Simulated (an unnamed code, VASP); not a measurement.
# SnO2: VASP beside the unnamed code

```
Sn O
1.0
    -2.02598    2.02598    5.18252
     2.02598   -2.02598    5.18252
     2.02598    2.02598   -5.18252
Sn O
2 4
Cartesian
  0.0000 0.0000 5.1825
  2.0260 0.0000 2.5913
  2.0260 0.0000 4.6925
  0.0000 0.0000 3.0813
  2.0260 0.0000 0.4900
  0.0000 0.0000 7.2837
```

Alike in both runs: task relaxation of cell and atoms; functional PBE; k mesh 10 × 10 × 10; occupations gaussian, width 0.02 eV; no spin polarisation.

```csv
,VASP,unnamed code
version,VASP 6.6.1,unnamed code
potentials or method,"VASP PAW PBE potentials, release 64 (Sn_d, O)","scalar-relativistic, plane waves, PAW"
plane-wave cutoff (eV),600,420
valence electrons in the cell,52,52
```

|  | VASP | unnamed code | unnamed code less VASP |
| --- | --- | --- | --- |
| gap on the k mesh at the Fermi level, each at its own relaxed structure (eV) | 1.28 | 1.32 | +0.036 |
| relaxed volume (Å³/atom) | 14.21 | 14.18 | -0.029 |
| relaxed length of the cell vector where the two differ most in proportion (Å) | 5.923 | 5.921 | -0.0019 |

Cost of the runs:

- unnamed code: 213 s of wall time on 1 thread of an Intel Xeon at 2.5 GHz (Skylake/Cascade Lake), started by `dft run input.yaml --threads 1 --pin off --max-ram 2560MiB --backend cpu --events-out ev --progress --plain --runs-dir out`.

Each time is that of a single run on a host shared with other jobs, which can slow it. The unnamed code's time covers its whole relaxation, of 6 steps. The unnamed code was a development build. These times show the scale of the cost.
